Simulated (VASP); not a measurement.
# H2OF (P1) in VASP: single point with r2SCAN

Aim: the single point of H2OF with r2SCAN.

Program: VASP 6.6.1. These are calculated values, not measurements. Logs are shortened: lines on timing, memory, paths and dates and some standing lists are left out, and cuts for length are marked.

## 1. The cell of the first run

The typed cell holds 16 atoms: a = 9.332 Å, b = 2.742 Å, c = 4.159 Å, α = 92.07°, β = 88.83°, γ = 93.28°.

## 2. Single point, r2SCAN

The input, POSCAR:

```
H2OF
1.0
    9.3275174000     -0.2613725400      0.0910557200
   -0.0795382000      2.7401160100     -0.0492333200
    0.0419894700     -0.0746052700      4.1584474600
H O F
8 4 4
Direct
    0.1389190000      0.7463670000      0.5369190000
    0.3628170000      0.2505700000      0.0261860000
    0.6380660000      0.7411640000      0.9643390000
    0.8611710000      0.2600990000      0.4656560000
    0.9396990000      0.7443740000      0.8983430000
    0.5608410000      0.2363340000      0.4050950000
    0.4339590000      0.7493570000      0.5964640000
    0.0633860000      0.2512570000      0.0974740000
    0.4500850000      0.7582970000      0.7880800000
    0.0527930000      0.2402870000      0.2887140000
    0.9477270000      0.7396210000      0.7145320000
    0.5523660000      0.2515150000      0.2175500000
    0.2049240000      0.2506100000      0.7790070000
    0.2957120000      0.7597810000      0.2795860000
    0.7028870000      0.2474970000      0.7338860000
    0.7964380000      0.7494980000      0.2262320000
```

The input, INCAR.step1:

```
ALGO = Normal
EDIFF = 1E-4
ENCUT = 520
GGA = PE
ISMEAR = -1
LASPH = True
LCHARG = False
LREAL = Auto
LWAVE = True
NBANDS = 44
NELM = 100
PREC = Accurate
SIGMA = 0.1
```

The input, INCAR.step2:

```
ALGO = Normal
EDIFF = 1E-6
ENCUT = 520
ISIF = 2
ISMEAR = -1
ISTART = 1
LASPH = True
LCHARG = True
LELF = True
LMIXTAU = True
LREAL = Auto
LVHAR = True
LWAVE = False
METAGGA = R2SCAN
NBANDS = 44
NELM = 100
PREC = Accurate
SIGMA = 0.1
```

The input, KPOINTS:

```
Automatic mesh
0
Gamma
  2 7 4
  0.5 0 0
```

Potentials or basis: VASP PAW PBE potentials, release 64 (H, O, F).

On the command line:

```
$ cat potpaw_PBE.64/H/POTCAR potpaw_PBE.64/O/POTCAR potpaw_PBE.64/F/POTCAR > POTCAR
$ cp INCAR.step1 INCAR
$ mpirun -np 1 vasp_std > vasp.out
$ cp INCAR.step2 INCAR
$ mpirun -np 1 vasp_std > vasp.out
```

OUTCAR:

```text
EDIFF = 1E-6
   ENCUT = 520
   ISIF = 2
   ISMEAR = -1
   ISTART = 1
   LASPH = True
   LREAL = Auto
   METAGGA = R2SCAN
   NELM = 100
   PREC = Accurate

 ion  position               nearest neighbor table
   1  0.139  0.746  0.537-
   2  0.363  0.251  0.026-
   3  0.638  0.741  0.964-
   4  0.861  0.260  0.466-
   5  0.940  0.744  0.898-  11 0.77
   6  0.561  0.236  0.405-  12 0.79
   7  0.434  0.749  0.596-   9 0.81
   8  0.063  0.251  0.097-  10 0.80
   9  0.450  0.758  0.788-   7 0.81
  10  0.053  0.240  0.289-   8 0.80
  11  0.948  0.740  0.715-   5 0.77
  12  0.552  0.252  0.218-   6 0.79
  13  0.205  0.251  0.779-
  14  0.296  0.760  0.280-
  15  0.703  0.247  0.734-
  16  0.796  0.749  0.226-

  LATTYP: Found a triclinic cell.
 ALAT       =     2.7417122375
 B/A-ratio  =     3.8478628548
 C/A-ratio  =     1.5170551218
 COS(alpha) =     0.0008020629
 COS(beta)  =     0.0361726180
 COS(gamma) =     0.4692037268

  Lattice vectors:

 A1 = (  -0.0795382000,   2.7401160100,  -0.0492333200)
 A2 = (   9.1684410000,   5.2188594800,  -0.0074109200)
 A3 = (  -0.0419894700,   0.0746052700,  -4.1584474600)

Analysis of symmetry for initial positions (statically):
=====================================================================
 Subroutine PRICEL returns:
 Original cell was already a primitive cell.

 Routine SETGRP: Setting up the symmetry group for a
 triclinic supercell.

 Subroutine GETGRP returns: Found  1 space group operations
 (whereof  1 operations were pure point group operations)
 out of a pool of  2 trial point group operations.

The static configuration has the point symmetry C_1 .

Analysis of symmetry for dynamics (positions and initial velocities):
=====================================================================
 Subroutine PRICEL returns:
 Original cell was already a primitive cell.

 Routine SETGRP: Setting up the symmetry group for a
 triclinic supercell.

 Subroutine GETGRP returns: Found  1 space group operations
 (whereof  1 operations were pure point group operations)
 out of a pool of  2 trial point group operations.

The dynamic configuration has the point symmetry C_1 .

 Subroutine INISYM returns: Found  1 space group operations
 (whereof  1 operations are pure point group operations),
 and found     1 'primitive' translations

----------------------------------------------------------------------------------------

                                     Primitive cell

  volume of cell :     106.1535

  direct lattice vectors                    reciprocal lattice vectors
     9.327517400 -0.261372540  0.091055720     0.107306463  0.003096348 -0.001027965
    -0.079538200  2.740116010 -0.049233320     0.010174991  0.365359332  0.006452045
     0.041989470 -0.074605270  4.158447460    -0.002229178  0.004257818  0.240573259

  length of vectors
     9.331622988  2.741712238  4.159328592     0.107356048  0.365557931  0.240621261

  position of ions in fractional coordinates (direct lattice)
     0.138919000  0.746367000  0.536919000
     0.362817000  0.250570000  0.026186000
     0.638066000  0.741164000  0.964339000
     0.861171000  0.260099000  0.465656000
     0.939699000  0.744374000  0.898343000
     0.560841000  0.236334000  0.405095000
[... 8 lines left out ...]
     0.702887000  0.247497000  0.733886000
     0.796438000  0.749498000  0.226232000

  ion indices of the primitive-cell ions
   primitive index   ion index
                 1           1
                 2           2
                 3           3
                 4           4
                 5           5
                 6           6
[... 8 lines left out ...]
                15          15
                16          16

----------------------------------------------------------------------------------------

 KPOINTS: Automatic mesh

Automatic generation of k-mesh.
 Grid dimensions read from file:
 generate k-points for:    2    7    4

 Generating k-lattice:

  Cartesian coordinates                     Fractional coordinates (reciprocal lattice)
     0.053653232  0.001548174 -0.000513982     0.500000000  0.000000000  0.000000000
     0.001453570  0.052194190  0.000921721    -0.000000000  0.142857143  0.000000000
    -0.000557294  0.001064455  0.060143315     0.000000000  0.000000000  0.250000000

  Length of vectors
     0.053678024  0.052222562  0.060155315

  Shift w.r.t. Gamma in fractional coordinates (k-lattice)
     0.500000000  0.000000000  0.000000000

 Subroutine IBZKPT returns following result:
 ===========================================

 Found     28 irreducible k-points:

 Following reciprocal coordinates:
            Coordinates               Weight
  0.250000  0.000000  0.000000      2.000000
  0.250000  0.142857  0.000000      2.000000
 -0.250000  0.142857  0.000000      2.000000
  0.250000  0.285714  0.000000      2.000000
 -0.250000  0.285714  0.000000      2.000000
  0.250000  0.428571  0.000000      2.000000
[... 16 lines left out ...]
  0.250000  0.142857  0.500000      2.000000
 -0.250000  0.142857  0.500000      2.000000
 [... further k-points ...]
   k-points           NKPTS =     28   k-points in BZ     NKDIM =     28   number of bands    NBANDS=     44
   number of dos      NEDOS =    301   number of ions     NIONS =     16
   total plane-waves  NPLWV =  44800
   dimension x,y,z NGX =    70 NGY =   20 NGZ =   32
   dimension x,y,z NGXF=   140 NGYF=   40 NGZF=   64
   ions per type =               8   4   4
   NGX,Y,Z   is equivalent  to a cutoff of  12.47, 12.13, 12.79 a.u.
   NGXF,Y,Z  is equivalent  to a cutoff of  24.94, 24.25, 25.58 a.u.
 SYSTEM =  unknown system
   PREC   = accura    normal or accurate (medium, high low for compatibility)
   ISTART =      1    job   : 0-new  1-cont  2-samecut
   ICHARG =      0    charge: 1-file 2-atom 10-const
   ISPIN  =      1    spin polarized calculation?
   LNONCOLLINEAR =      F non collinear calculations
   LSORBIT =      F    spin-orbit coupling
   LASPH  =      T    aspherical Exc in radial PAW
   ENCUT  =  520.0 eV  38.22 Ry    6.18 a.u.  17.35  5.10  7.73*2*pi/ulx,y,z
   NELM   =    100;   NELMIN=  2; NELMDL=  0     # of ELM steps
   EDIFF  = 0.1E-05   stopping-criterion for ELM
   LREAL  =      T    real-space projection
   EDIFFG = 0.1E-04   stopping-criterion for IOM
   NSW    =      0    number of steps for IOM
   IBRION =     -1    ionic relax: 0-MD 1-quasi-New 2-CG
   NFREE  =      0    steps in history (QN), initial steepest desc. (CG)
   ISIF   =      2    stress and relaxation
   ISYM   =      2    0-nonsym 1-usesym 2-fastsym
   POTIM  = 0.5000    time-step for ionic-motion
   TEBEG  =    0.0;   TEEND  =   0.0 temperature during run
   PSTRESS=    0.0 pullay stress
   NELECT =      60.0000    total number of electrons
   NUPDOWN=      -1.0000    fix difference up-down
   EMIN   =  10.00;   EMAX   =-10.00  energy-range for DOS
   EFERMI =   0.00;   METHOD = LEGACY
   ISMEAR =    -1;   SIGMA  =   0.10  broadening in eV -4-tet -1-fermi 0-gaus
   EFERMI_NEDOS =   21; number of points for ismear=-14 and -15
   IALGO  =     38    algorithm
   IMIX   =      4    mixing-type and parameters
     AMIX     =   0.40;   BMIX     =  1.00
     AMIX_MAG =   1.60;   BMIX_MAG =  1.00
  volume/ion in A,a.u.               =       6.63        44.77
  Fermi-wavevector in a.u.,A,eV,Ry     =   1.353569  2.557875 24.927912  1.832150
  Thomas-Fermi vector in A             =   2.480814
   LORBIT       =      0    0 simple, 1 ext, 2 COOP (PROOUT), +10 PAW based schemes
   METAGGA = R2SCAN    functional components
   LHFCALC =     F    Hartree Fock is set to
   AEXX    =    0.0000 exact exchange contribution
   IVDW    =     0    specifies the selected vdW correction
   LEPSILON=     F    determine dielectric tensor
   LRPA    =     F    only Hartree local field effects (RPA)
 non-spin polarized calculation
  energy-cutoff  :      520.00
  volume of cell :      106.15
 maximum number of plane-waves:      2883
 NGX is ok and might be reduce to    70
   NGX = 35   NGY = 11   NGZ = 15

 number of electron      60.0000024 magnetization

 Free energy of the ion-electron system (eV)
  ---------------------------------------------------
  ext. energy  EPLUGINS =         0.00000000
  ---------------------------------------------------
  free energy    TOTEN  =       -57.37793365 eV

  energy without entropy =      -56.97070642  energy(sigma->0) =      -57.17432003

 E-fermi :  -2.1134     XC(G=0): -10.6868

 val. band max:       -2.1159177990   @ k =  -0.2500   0.2857   0.5000
 cond. band min:      -2.1094552371   @ k =   0.2500   0.1429   0.2500
 fundamental gap:      0.0064625620
 Fermi energy:        -2.1133501106

 k-point     1 :       0.2500    0.0000    0.0000
  band No.  band energies     occupation
      1     -24.2676      2.00000
      2     -24.0897      2.00000
      3     -23.3907      2.00000
      4     -23.2230      2.00000
      5     -22.7026      2.00000
      6     -22.5366      2.00000
[... 34 lines left out ...]
     41      14.0055      0.00000
     42      14.2475      0.00000

 k-point     2 :       0.2500    0.1429    0.0000
  band No.  band energies     occupation
      1     -24.1477      2.00000
      2     -24.0080      2.00000
      3     -23.3386      2.00000
      4     -23.2090      2.00000
      5     -22.6251      2.00000
      6     -22.4663      2.00000
[... 34 lines left out ...]
     41      14.3139      0.00000
     42      14.4228      0.00000

 k-point     3 :      -0.2500    0.1429    0.0000
  band No.  band energies     occupation
      1     -24.1640      2.00000
      2     -23.9828      2.00000
      3     -23.3587      2.00000
      4     -23.2011      2.00000
      5     -22.6333      2.00000
      6     -22.4515      2.00000
[... 897 lines left out ...]
      4     -23.5251      2.00000
      5     -22.5357      2.00000
      6     -22.3543      2.00000
[... 34 lines left out ...]
     41      15.7921      0.00000
     42      16.0013      0.00000

 k-point    24 :      -0.2500    0.1429    0.5000
  band No.  band energies     occupation
      1     -23.6754      2.00000
      2     -23.6118      2.00000
      3     -23.5649      2.00000
      4     -23.5265      2.00000
      5     -22.5391      2.00000
      6     -22.3586      2.00000
[... 34 lines left out ...]
     41      15.9182      0.00000
     42      16.0633      0.00000

 [... further k-points ...]

 [bands above 42 left out]

------------------------ aborting loop because EDIFF is reached ----------------------------------------

  FORCE on cell =-STRESS in cart. coord.  units (eV):
  Direction    XX          YY          ZZ          XY          YZ          ZX
  --------------------------------------------------------------------------------------
  -------------------------------------------------------------------------------------
  Total       -7.4353068    -10.5486223     56.5849043     -0.8401255     -2.7647230      0.9607131
  in kB     -112.2212774   -159.2106269    854.0374155    -12.6800358    -41.7280357     14.5000679
  external PRESSURE =     194.2018370 kB  Pullay stress =       0.0000000 kB

 VOLUME and BASIS-vectors are now :
 -----------------------------------------------------------------------------
  energy-cutoff  :      520.00
  volume of cell :      106.15
      direct lattice vectors                 reciprocal lattice vectors
     9.327517400 -0.261372540  0.091055720     0.107306463  0.003096348 -0.001027965
    -0.079538200  2.740116010 -0.049233320     0.010174991  0.365359332  0.006452045
     0.041989470 -0.074605270  4.158447460    -0.002229178  0.004257818  0.240573259

 POSITION                                       TOTAL-FORCE (eV/Angst)
 -----------------------------------------------------------------------------------
      1.25895      1.96877      2.20865         0.481770      0.100628      0.051492
      3.36535      0.58981      0.12959        -0.387909     -0.155837     -0.162496
      5.93311      1.79216      4.03176         0.483406     -0.118888     -0.321267
      8.03145      0.45287      2.00202        -0.366038      0.138036     -0.113774
      8.74357      1.72704      3.78463        -2.654950     -0.190659     23.660631
      5.22947      0.47077      1.72400         2.787430     -1.356478     19.149770
[... 8 lines left out ...]
      6.56732      0.43970      3.10364        -0.240945      0.031265      0.447493
      7.37867      1.82867      0.97639         0.246283      0.378730      0.664060
 -----------------------------------------------------------------------------------
    total drift:                                0.000095     -0.007438     -0.005375

  FREE ENERGIE OF THE ION-ELECTRON SYSTEM (eV)
  ---------------------------------------------------
  free  energy   TOTEN  =       -57.3779336469 eV

  energy  without entropy=      -56.9707064189  energy(sigma->0) =      -57.17432003
```

Wall time 7.3 min (1 thread of Intel Xeon Platinum 8488C (Sapphire Rapids), shared host); peak memory 0.24 GiB.

Results:

```
Free energy            : -57.3779 eV
Pressure               : 19.4 GPa
Largest force          : 24.016 eV/Å
Band gap on the k mesh : zero (bands 30 and 31 overlap by 0.33 eV)
```

Forces on the atoms (eV/Å):
```
H     0.482   0.101   0.051
H    -0.388  -0.156  -0.162
H     0.483  -0.119  -0.321
H    -0.366   0.138  -0.114
H    -2.655  -0.191  23.661
H     2.787  -1.356  19.150
H    -3.516  -0.053 -14.829
H     2.458   1.003 -16.997
O     2.996  -0.154  15.136
O    -2.210  -0.631  17.170
O     2.407  -0.379 -23.892
O    -2.420   1.680 -19.139
F    -0.108  -0.389  -0.458
F     0.044   0.097  -0.368
F    -0.241   0.031   0.447
F     0.246   0.379   0.664
```

Caveat: the k points lie up to 0.38 Å⁻¹ apart; the PAW data sets were made with another functional, which shifts forces and pressure a little.
